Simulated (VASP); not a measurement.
Set up this calculation in VASP 6.6.1, as the native input.

```yaml
Task: single point
Functional: PBE
Potentials_or_basis: VASP PAW PBE potentials, release 64 (Cr_pv)
Cutoff: 520 eV
k_mesh: 24 × 24 × 24
Occupations: gaussian, width 0.15 eV
Spin: no spin polarisation
Dipole_correction: no
Further_INCAR_settings: ALGO = Fast; EDIFF = 1e-06; NBANDS = 12
```

The structure of Cr lies in POSCAR:

```
Cr
1.0
   -1.4419500000      1.4491597500      1.4491597500
    1.4419500000     -1.4347402500      1.4347402500
    1.4419500000      1.4347402500     -1.4347402500
Cr
1
Direct
    0.0000000000      0.0000000000      0.0000000000
```

This cell differs from its parent crystal: strain +0.0100 x Voigt [0, 0, 0, 1, 0, 0].

One way to write it, as run:

INCAR

```
SYSTEM = Cr
  ALGO = Fast
  EDIFF = 1E-6
  ENCUT = 520
  GGA = PE
  ISIF = 2
  ISMEAR = 0
  LASPH = .TRUE.
  LCHARG = .FALSE.
  LREAL = .FALSE.
  LWAVE = .FALSE.
  NBANDS = 12
  NELM = 100
  PREC = Accurate
  SIGMA = 0.15
```

KPOINTS

```
k-points
0
G
  24 24 24
  0 0 0
```

Potentials or basis: VASP PAW PBE potentials, release 64 (Cr_pv).

Command:

```console
$ cat potpaw_PBE.64/Cr_pv/POTCAR > POTCAR
$ mpirun -np 1 vasp_std > vasp.out
```

Results of the run:

```json
{"Pressure": "-9.3 GPa", "Band gap on the k mesh": "zero (bands 6 and 7 overlap by 3.11 eV)"}
```

Caveat: the cell differs from its parent crystal (strain +0.0100 x Voigt [0, 0, 0, 1, 0, 0]); the cell stands under tension; the run has no spin polarisation.

It took 2.5 min on 1 thread of AMD EPYC 9R45 (Zen 5), with other jobs on the host, peak memory 0.33 GiB.
